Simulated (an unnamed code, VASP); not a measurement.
Ca5O: VASP beside the unnamed code

```
Ca O
1.0
     5.91650    0.00000    0.00000
    -2.95825    5.12384    0.00000
     0.00000    0.00000    4.59128
Ca O
5 1
Direct
  0.50000 0.00000 0.50000
  0.50000 0.50000 0.50000
  0.00000 0.50000 0.50000
  0.33333 0.66667 0.00000
  0.66667 0.33333 0.00000
  0.00000 0.00000 0.00000
```

Change from the starting cell: species swapped into the DyZn5 type (P6/mmm, No. 191).

Alike in both runs: task relaxation of cell and atoms; functional PBE; k mesh 3 × 3 × 4; occupations gaussian, width 0.1 eV; no spin polarisation.

```csv
,VASP,unnamed code
version,VASP 6.6.1,unnamed code
potentials or method,"VASP PAW PBE potentials, release 64 (Ca_sv, O)","scalar-relativistic, plane waves, PAW"
plane-wave cutoff (eV),600,420
valence electrons in the cell,56,56
```

VASP gave:

| Property | Result |
| --- | --- |
| gap on the k mesh at the Fermi level, each at its own relaxed structure (eV) | none |
| relaxed volume (Å³/atom) | 41.62 |
| relaxed length of the cell vector where the two differ most in proportion (Å) | 6.328 |

Q: Estimate the unnamed code's values.

A: gap on the k mesh at the Fermi level, each at its own relaxed structure (eV): none; relaxed volume (Å³/atom): 43.20; relaxed length of the cell vector where the two differ most in proportion (Å): 6.484.

A gap of «none» marks a metal or a gap that the smearing closes.

The k mesh is coarse, so the values compare programs but aren't converged. Noted on VASP's run: the volume moved by over 15 %.

How long it took:

|  | VASP | unnamed code |
| --- | --- | --- |
| wall time | not given | 43 s |
| run on | 1 core | 1 thread |
| processor | Intel Xeon Platinum 8375C (Ice Lake) | Arm Neoverse V1 |
| launch command | `mpirun -np 1 vasp_std > vasp.out` | `dft run input.yaml --threads 1 --pin off --max-ram 2048MiB --backend cpu --events-out ev --progress --plain --runs-dir out` |

Each run was timed once on a host shared with other jobs, which can slow it. The unnamed code's time covers its whole relaxation, of 12 steps. The unnamed code was a development build. These times show the scale of the cost.
